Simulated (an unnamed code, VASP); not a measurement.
## ZrOs: VASP beside the unnamed code

```
Zr Os
1.0
     3.26300    0.00000    0.00000
     0.00000    3.26300    0.00000
     0.00000    0.00000    3.26300
Zr Os
1 1
Direct
  0.50000 0.50000 0.50000
  0.00000 0.00000 0.00000
```

Alike in both runs: task single point; functional LDA; k mesh 11 × 11 × 11; occupations fermi-dirac, width 0.05 eV; no spin polarisation.

|  | VASP | unnamed code |
| --- | --- | --- |
| version | VASP 6.6.1 | unnamed code |
| potentials or method | VASP PAW LDA potentials, release 64 (Zr_sv, Os), cutoff 600 eV | all-electron LAPW, scalar-relativistic |

The unnamed code gave:

| Item | Value |
| --- | --- |
| gap on the k mesh at the Fermi level (eV) | none |
| pressure (GPa) | -7.4 |

**Question.** Estimate VASP's values.

**Answer.** gap on the k mesh at the Fermi level (eV): none; pressure (GPa): -7.1.

LDA's correlation is that of Perdew and Zunger in VASP and of Perdew and Wang (1992) in the unnamed code. A gap of «none» marks a metal or a gap that the smearing closes. The unnamed code ran all-electron here, and VASP with PAW potentials.

Neither program's run includes spin-orbit coupling.

Time and hardware:

|  | VASP | unnamed code |
| --- | --- | --- |
| wall time | not given | 62 s |
| run on | 1 core | 1 thread |
| processor | Intel Xeon (Emerald Rapids) | Arm Neoverse V2 |
| launch command | `mpirun -np 1 vasp_std > vasp.out` | `dft run input.yaml --threads 1 --pin off --max-ram 2048MiB --backend cpu --events-out ev --progress --plain --runs-dir out` |

Each time is that of a single run on a shared host, so it is rough. A run may also have computed things that aren't shown. The unnamed code was a development build.
